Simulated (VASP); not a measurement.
Input of a VASP 6.6.1 run:

Contents of INCAR:

```
PREC = Accurate
ENCUT = 520
EDIFF = 1E-6
ISMEAR = 0
SIGMA = 0.1
LREAL = False
LASPH = True
NELM = 80
ALGO = Normal
ISIF = 2
LWAVE = False
LCHARG = False
GGA = PS
NBANDS = 29
```

The input KPOINTS:

```
regular mesh
0
Gamma
  10 10 10
```

POSCAR

```
ZrSi2
1.0
    1.8227902236     -7.1841596169      0.0000000000
    1.8227902236      7.1841596169      0.0000000000
    0.0000000000      0.0000000000      3.6311735459
Zr Si
2 4
Direct
    0.8957158607      0.1042841393      0.7500000000
    0.1042841393      0.8957158607      0.2500000000
    0.5546676755      0.4453323245      0.7500000000
    0.4453323245      0.5546676755      0.2500000000
    0.2502123188      0.7497876812      0.7500000000
    0.7497876812      0.2502123188      0.2500000000
```

Potentials or basis: VASP PAW PBE potentials, release 64 (Zr_sv, Si).

Command:

```console
$ cat potpaw_PBE.64/Zr_sv/POTCAR potpaw_PBE.64/Si/POTCAR > POTCAR
$ mpirun -np 1 vasp_std > vasp.out
```

**Question.** Estimate the largest force.

**Answer.** 0.004 eV/Å.

**Question.** Predict the band gap on the k mesh.

**Answer.** Zero (bands 20 and 21 overlap by 1.01 eV).

**Question.** Predict the pressure.

**Answer.** 4.2 GPa.

Forces in eV/Å, atoms in the order of the input:
```
Zr   0.000  0.000  0.000
Zr   0.000  0.000  0.000
Si   0.000  0.004  0.000
Si   0.000 -0.004  0.000
Si   0.000  0.000  0.000
Si   0.000  0.000  0.000
```

Caveat: the cell stands under pressure; the PAW data sets were made with another functional, which shifts forces and pressure a little.

Time and hardware: the PBEsol single point behind this (6 atoms in its input) needed 11 min of wall time on one MPI rank of Intel Xeon Platinum 8488C (Sapphire Rapids). The host was shared with other jobs.
